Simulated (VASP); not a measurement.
Write the native input for VASP 6.6.1 that does the following.

```
Task                   : single point
Functional             : PBE
Potentials or basis    : VASP PAW PBE potentials, release 64 (O, Hg, S)
Cutoff                 : 520 eV
k mesh                 : 4 × 4 × 4
Occupations            : fermi-dirac, width 0.02 eV
Spin                   : no spin polarisation
Dipole correction      : no
Further INCAR settings : ALGO = Normal; EDIFF = 1e-07; NBANDS = 46
```

The structure of Hg4S3O lies in POSCAR:

```
Hg4S3O
1.0
    5.8130846157      0.0000000000      0.0000000000
    0.0000000000      5.8130846157      0.0000000000
    0.0000000000      0.0000000000      5.8130846157
O Hg S
1 4 3
Direct
    0.0000000000      0.0000000000      0.0000000000
    0.7674278143      0.7674278143      0.7674278143
    0.2325721857      0.2325721857      0.7674278143
    0.2325721857      0.7674278143      0.2325721857
    0.7674278143      0.2325721857      0.2325721857
    0.5000000000      0.5000000000      0.0000000000
    0.5000000000      0.0000000000      0.5000000000
    0.0000000000      0.5000000000      0.5000000000
```

These files were run (other wordings do the same):

INCAR

```
ALGO = Normal
EDIFF = 1E-7
ENCUT = 520
GGA = PE
ISIF = 2
ISMEAR = -1
LASPH = True
LCHARG = False
LREAL = False
LWAVE = False
NBANDS = 46
NELM = 80
PREC = Accurate
SIGMA = 0.02
```

KPOINTS

```
k-points
0
Gamma
  4 4 4
```

Potentials or basis: VASP PAW PBE potentials, release 64 (O, Hg, S).

Command:

```console
$ cat potpaw_PBE.64/O/POTCAR potpaw_PBE.64/Hg/POTCAR potpaw_PBE.64/S/POTCAR > POTCAR
$ mpirun -np 1 vasp_std > vasp.out
```

Results of the run:

```
Pressure               : 0.3 GPa
Largest force          : 0.020 eV/Å
Band gap on the k mesh : zero (filled and empty bands touch)
```

Caveat: semilocal functionals underestimate gaps, and a narrow one can read as zero; spin-orbit coupling is left out, which moves the levels of the heavy elements.

It took 55 s on 1 thread of AMD EPYC 9R45 96-Core Processor (Zen 5), on a shared host, peak memory 0.32 GiB.
